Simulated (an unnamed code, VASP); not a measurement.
Two plane-wave programs on SiW6

```
W Si
1.0
     4.46825    0.00000    0.00000
    -2.23413    3.86962    0.00000
     0.00000    0.00000   21.62591
W Si
6 1
Cartesian
  2.2341 1.2899 4.0000
  0.0000 2.5797 4.9121
  0.0000 0.0000 5.8242
  2.2341 1.2899 6.6718
  0.0000 2.5797 7.5323
  0.0000 0.0000 8.3259
  -1.9859 3.4397 10.8259
```

Alike in both runs: task single point; functional PBE; dispersion D3(BJ); k mesh 6 × 6 × 1; occupations gaussian, width 0.1 eV; no spin polarisation.

|  | VASP | unnamed code |
| --- | --- | --- |
| version | VASP 6.6.1 | unnamed code |
| potentials or method | VASP PAW PBE potentials, release 64 (W_sv, Si) | scalar-relativistic, plane waves, PAW |
| plane-wave cutoff (eV) | 520 | 420 |
| valence electrons in the cell | 88 | 88 |

|  | VASP | unnamed code | unnamed code less VASP |
| --- | --- | --- | --- |
| gap on the k mesh at the Fermi level (eV) | none | none | - |
| rms of the force components (eV/Å) | 0.872 | 0.861 | -0.0108 |

Atom by atom the forces differ by 0.022 eV/Å (rms over components). A gap of «none» marks a metal or a gap that the smearing closes. The unnamed code's warnings: xc potential rough in thin density.

Neither program's run includes spin-orbit coupling.

How long it took:

|  | VASP | unnamed code |
| --- | --- | --- |
| wall time | not given | 17 s |
| run on | 1 core | 1 thread |
| processor | Intel Xeon 6975P-C (Granite Rapids) | AMD EPYC 9R45 (Zen 5) |
| launch command | `mpirun -np 1 vasp_std > vasp.out` | `dft run input.yaml --threads 1 --pin off --max-ram 3072MiB --backend cpu --events-out ev --progress --plain --runs-dir out` |

Each run was timed once on a host shared with other jobs, which can slow it. A run may also have computed things that aren't shown. The unnamed code was a development build. These times show the scale of the cost.
